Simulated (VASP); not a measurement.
Here is a VASP 6.6.1 calculation.

File INCAR:

```
PREC = Accurate
ENCUT = 600
EDIFF = 1E-6
ISMEAR = 0
SIGMA = 0.01
LREAL = False
LASPH = True
NELM = 120
ALGO = Normal
ISIF = 2
LWAVE = False
LCHARG = True
GGA = PE
LELF = True
LVHAR = True
NBANDS = 22
GGA_COMPAT = False
```

The input KPOINTS:

```
Automatic mesh
0
Gamma
  4 4 4
```

The input POSCAR:

```
Na2BrF
1.0
    1.8798687544      1.0853427314      6.1277262382
   -1.8798687544      1.0853427314      6.1277262382
    0.0000000000     -2.1706854628      6.1277262382
F Br Na
1 1 2
Direct
    1.0000000000      0.0000000000      0.0000000000
    0.5000000000      0.5000000000      0.5000000000
    0.2673390870      0.2673390870      0.2673390870
    0.7326609130      0.7326609130      0.7326609130
```

Potentials or basis: VASP PAW PBE potentials, release 64 (F, Br, Na_pv).

Run with:

```console
$ cat potpaw_PBE.64/F/POTCAR potpaw_PBE.64/Br/POTCAR potpaw_PBE.64/Na_pv/POTCAR > POTCAR
$ mpirun -np 1 vasp_std > vasp.out
```

Q: Predict the pressure.

A: 1.6 GPa.

Q: What does it give for the band gap on the k mesh?

A: 3.15 eV.

Q: Predict the largest force.

A: 0.024 eV/Å.

Forces on the atoms (eV/Å):
```
F    0.000  0.000  0.000
Br   0.000  0.000  0.000
Na   0.000  0.000 -0.024
Na   0.000  0.000  0.024
```

Caveat: the k points lie up to 0.49 Å⁻¹ apart.

Cost: the PBE single point behind this (4 atoms in its input) took 91 s on one MPI rank of Intel Xeon (Emerald Rapids). The host was shared, so the time is rough.
